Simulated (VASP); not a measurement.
Write the native input for VASP 6.6.1 that does the following.

```yaml
Task: single point
Functional: LDA
Potentials_or_basis: VASP PAW LDA potentials, release 64 (La, Re, N)
Cutoff: 600 eV
k_mesh: 7 × 7 × 7
Occupations: fermi-dirac, width 0.1 eV
Spin: no spin polarisation
Dipole_correction: no
Further_INCAR_settings: ALGO = Normal; EDIFF = 1e-06; NBANDS = 24
```

The structure of LaReN3 lies in POSCAR:

```
LaReN3
1.0
    3.8574138288      0.0000000000      0.0000000000
    0.0000000000      3.8574138288      0.0000000000
    0.0000000000      0.0000000000      3.8574138288
La Re N
1 1 3
Direct
    0.0000000000      0.0000000000      0.0000000000
    0.5000000000      0.5000000000      0.5000000000
    0.0000000000      0.5000000000      0.5000000000
    0.5000000000      0.0000000000      0.5000000000
    0.5000000000      0.5000000000      0.0000000000
```

These files were run (other wordings do the same):

INCAR

```
SYSTEM = LaReN3
  ALGO = Normal
  EDIFF = 1E-6
  ENCUT = 600
  GGA_COMPAT = .False.
  ISIF = 2
  ISMEAR = -1
  LASPH = .True.
  LCHARG = .False.
  LMAXMIX = 6
  LREAL = .False.
  LWAVE = .False.
  NBANDS = 24
  NELM = 200
  PREC = Accurate
  SIGMA = 0.1
```

KPOINTS

```
k-points
0
Gamma
  7 7 7
  0 0 0
```

Potentials or basis: VASP PAW LDA potentials, release 64 (La, Re, N).

Launch:

```sh
$ cat potpaw_LDA.64/La/POTCAR potpaw_LDA.64/Re/POTCAR potpaw_LDA.64/N/POTCAR > POTCAR
$ mpirun -np 1 vasp_std > vasp.out
```

Results of the run:

```yaml
Pressure: 13.7 GPa
Band_gap_on_the_k_mesh: zero (an odd number of electrons rules out a gap without spin polarisation)
```

Caveat: the cell stands under pressure; spin-orbit coupling is left out, which moves the levels of the heavy elements; an odd number of electrons without spin polarisation forces a metal; a magnetic or distorted state may lie lower.

Wall time 62 s on 1 thread of Intel Xeon 8481C (shared host), peak memory 0.18 GiB.
